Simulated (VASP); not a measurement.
# SnSe2 in VASP: a series of runs, part 2 of 2

VASP 6.6.1. Earlier steps stand in the parts before.

## (5) Single point, PBE+D3(BJ)

This run uses another cell than the first one.

INCAR reads:

```
PREC     = Accurate       # precision mode
ENCUT    = 400            # plane-wave cutoff, eV
EDIFF    = 1E-6           # SCF threshold, eV
ISMEAR   = 0              # smearing method
SIGMA    = 0.02           # smearing width, eV
LREAL    = F              # projectors in reciprocal space
LASPH    = T              # aspherical terms in the spheres
NELM     = 120            # most SCF steps
ALGO     = Normal         # electronic algorithm
ISIF     = 2              # what is computed and relaxed
LWAVE    = F              # write WAVECAR
LCHARG   = T              # write CHGCAR
LDIPOL   = T            
IDIPOL   = 3            
DIPOL    = 0.5 0.5 0.500
GGA      = PE             # functional
IVDW     = 12             # dispersion correction
LELF     = T              # ELF
LVHAR    = T            
LVACPOTAV= T            
NBANDS   = 20             # bands
GGA_COMPAT= F            
NELMDL   = -8
```

KPOINTS reads:

```
Automatic mesh
0
Gamma
  9 9 1
```

POSCAR reads:

```
SnSe2
1.0
    3.8250000000      0.0000000000      0.0000000000
   -1.9125000000      3.3125471695      0.0000000000
    0.0000000000      0.0000000000     32.3737046298
Se Sn
2 1
Direct
    0.6666666667      0.3333333333      0.4492798239
    0.3333333333      0.6666666667      0.5507201761
    0.0000000000      0.0000000000      0.5000000000
```

Started as:

```
cat potpaw_PBE.64/Se/POTCAR potpaw_PBE.64/Sn_d/POTCAR > POTCAR
mpirun -np 1 vasp_std > vasp.out
```

It took 2.5 min on 1 thread of Intel Xeon 8481C, shared host; peak memory 0.41 GiB.

It converged, with:

```
Free energy                            : -12.5959 eV
Largest force                          : 0.375 eV/Å
Band gap on the k mesh                 : 0.70 eV (least direct gap 1.07 eV)
Dispersion energy per atom             : -0.250 eV
Ionisation potential of the upper face : 5.87 eV
```

Forces on the atoms (eV/Å):
```
Se   0.000  0.000  0.375
Se   0.000  0.000 -0.375
Sn   0.000  0.000  0.000
```

Levels at points of the mesh, in eV from the valence-band top:
| k point | band 11 | band 12 | band 13 | band 14 | band 15 | band 16 |
| --- | --- | --- | --- | --- | --- | --- |
| (0.00, 0.00, 0.00) | -0.42 | -0.06 | -0.06 | 1.49 | 3.13 | 4.59 |

Caveat: semilocal functionals underestimate gaps, and a narrow one can read as zero; spin-orbit coupling is left out, which moves the levels of the heavy elements.

## (6) Single point, PBE+D3(BJ)

This run uses another cell than the first one.

INCAR reads:

```
PREC = Accurate
ENCUT = 400
EDIFF = 1E-6
ISMEAR = 0
SIGMA = 0.02
LREAL = False
LASPH = True
NELM = 120
ALGO = Normal
ISIF = 2
LWAVE = False
LCHARG = False
LDIPOL = True
IDIPOL = 3
DIPOL = 0.5 0.5 0.500
GGA = PE
IVDW = 12
NBANDS = 20
GGA_COMPAT = False
NELMDL = -8
```

KPOINTS is that of step 5.

POSCAR reads:

```
SnSe2
1.0
    3.5960000000      0.0000000000      0.0000000000
   -1.7980000000      3.1142273520      0.0000000000
    0.0000000000      0.0000000000     32.3737046298
Se Sn
2 1
Direct
    0.6666666667      0.3333333333      0.4531409822
    0.3333333333      0.6666666667      0.5468590178
    0.0000000000      0.0000000000      0.5000000000
```

Potentials or basis: VASP PAW PBE potentials, release 64 (Se, Sn_d).

Started as:

```
cat potpaw_PBE.64/Se/POTCAR potpaw_PBE.64/Sn_d/POTCAR > POTCAR
mpirun -np 1 vasp_std > vasp.out
```

OUTCAR:

```text
PREC = Accurate
   ENCUT = 400
   EDIFF = 1E-6
   ISMEAR = 0
   LREAL = False
   LASPH = True
   NELM = 120
   ISIF = 2
   GGA = PE
   IVDW = 12
   NELMDL = -8
 IVDW          = 12

 ion  position               nearest neighbor table
   1  0.667  0.333  0.453-   3 2.57   3 2.57   3 2.57
   2  0.333  0.667  0.547-   3 2.57   3 2.57   3 2.57
   3  0.000  0.000  0.500-   1 2.57   2 2.57   2 2.57   1 2.57   1 2.57   2 2.57

  LATTYP: Found a hexagonal cell.
 ALAT       =     3.5960000000
 C/A-ratio  =     9.0026987291

  Lattice vectors:

 A1 = (   3.5960000000,   0.0000000000,   0.0000000000)
[... 464 lines left out ...]
  --------------------------------------------------------------------------------------
  -------------------------------------------------------------------------------------
  Total       7.31601     7.31601     6.35316    -0.00000     0.00000     0.00000
  in kB      32.33124    32.33124    28.07616    -0.00000     0.00000     0.00000
  external pressure =       30.91 kB  Pullay stress =        0.00 kB

 VOLUME and BASIS-vectors are now :
 -----------------------------------------------------------------------------
  energy-cutoff  :      400.00
  volume of cell :      362.55
      direct lattice vectors                 reciprocal lattice vectors
     3.596000000  0.000000000  0.000000000     0.278086763  0.160553468  0.000000000
    -1.798000000  3.114227352  0.000000000     0.000000000  0.321106935  0.000000000
     0.000000000  0.000000000 32.373704630     0.000000000  0.000000000  0.030889267

 POSITION                                       TOTAL-FORCE (eV/Angst)
 -----------------------------------------------------------------------------------
      1.79800      1.03808     14.66985        -0.000000      0.000000     -2.103613
     -0.00000      2.07615     17.70385         0.000000     -0.000000      2.103613
      0.00000      0.00000     16.18685         0.000000      0.000000      0.000000
 -----------------------------------------------------------------------------------
    total drift:                                0.000000     -0.000000      0.000000

  FREE ENERGIE OF THE ION-ELECTRON SYSTEM (eV)
  ---------------------------------------------------
  free  energy   TOTEN  =       -12.0309615357 eV

  energy  without entropy=      -12.0309615357  energy(sigma->0) =      -12.03096154

 vacuum level on the upper side and lower side of the slab         2.107         2.107
```

OSZICAR:

```text
N       E                     dE             d eps       ncg     rms          rms(c)
DAV:   1     0.175846245868E+03    0.17585E+03   -0.95328E+03   584   0.805E+02
DAV:   2     0.797537886241E+01   -0.16787E+03   -0.16285E+03   636   0.205E+02
DAV:   3    -0.109376251390E+02   -0.18913E+02   -0.18852E+02   624   0.828E+01
[... 16 lines left out ...]
DAV:  20    -0.111549229939E+02   -0.19518E-04   -0.39394E-07   476   0.252E-03    0.161E-03
DAV:  21    -0.111549282877E+02   -0.52938E-05   -0.86122E-08   544   0.183E-03    0.651E-04
DAV:  22    -0.111549299116E+02   -0.16240E-05   -0.20697E-08   508   0.587E-04    0.227E-04
DAV:  23    -0.111549313757E+02   -0.14640E-05   -0.25653E-08   480   0.491E-04    0.225E-04
DAV:  24    -0.111549317600E+02   -0.38436E-06   -0.42708E-09   488   0.222E-04
   1 F= -.12030962E+02 E0= -.12030962E+02  d E =-.211091E-16
```

stdout:

```text
POSCAR found type information on POSCAR SeSn
 POSCAR found :  2 types and       3 ions
 scaLAPACK will be used
 LDA part: xc-table for (Slater+PW92), standard interpolation
 POSCAR, INCAR and KPOINTS ok, starting setup
 FFT: planning ... GRIDC
 FFT: planning ... GRID_SOFT
 FFT: planning ... GRID
 WAVECAR not read
 entering main loop
```

Wall time 1.8 min (1 thread of Intel Xeon 8481C, shared host); peak memory 0.37 GiB.

What came out:

* Free energy: -12.0310 eV
* Largest force: 2.104 eV/Å
* Band gap on the k mesh: 1.00 eV (least direct gap 1.45 eV)
* Dispersion energy per atom: -0.292 eV

Forces in eV/Å, atoms in the order of the input:
```
Se   0.000  0.000 -2.104
Se   0.000  0.000  2.104
Sn   0.000  0.000  0.000
```

Levels at points of the mesh, in eV from the valence-band top:
```csv
k point,band 11,band 12,band 13,band 14,band 15,band 16
"(0.00, 0.00, 0.00)",-0.60,-0.09,-0.09,2.44,3.40,4.97
```

Caveat: spin-orbit coupling is left out, which moves the levels of the heavy elements.

## (7) Overview

| cell | smearing | gap on the mesh (eV) | largest force (eV/Å) |
| --- | --- | --- | --- |
| a = 3.749, b = 3.749, c = 32.374 Å, angles 90.0, 90.0, 120.0°, 3 atoms, atomic positions A | gaussian 0.02 eV | 0.67 | 0.16 |
| a = 3.749, b = 3.749, c = 32.374 Å, angles 90.0, 90.0, 120.0°, 3 atoms, atomic positions B | gaussian 0.02 eV | 1.05 | 1.22 |
| a = 3.749, b = 3.749, c = 32.374 Å, angles 90.0, 90.0, 120.0°, 3 atoms, atomic positions A | tetrahedron | 0.67 | 0.16 |
| a = 3.825, b = 3.825, c = 32.374 Å, angles 90.0, 90.0, 120.0°, 3 atoms, atomic positions A | gaussian 0.02 eV | 0.70 | 0.37 |
| a = 3.596, b = 3.596, c = 32.374 Å, angles 90.0, 90.0, 120.0°, 3 atoms, atomic positions B | gaussian 0.02 eV | 1.00 | 2.10 |

Alike in all rows: task single point; level PBE+D3(BJ); potentials or basis VASP PAW PBE potentials, release 64 (Se, Sn_d); no spin polarisation; k mesh 9 × 9 × 1; cutoff (eV) 400.

Caveats: spin-orbit coupling is left out, which moves the levels of the heavy elements; semilocal functionals underestimate gaps, and a narrow one can read as zero (at least some runs).

Absolute energies hang on the potentials; compare differences alone.
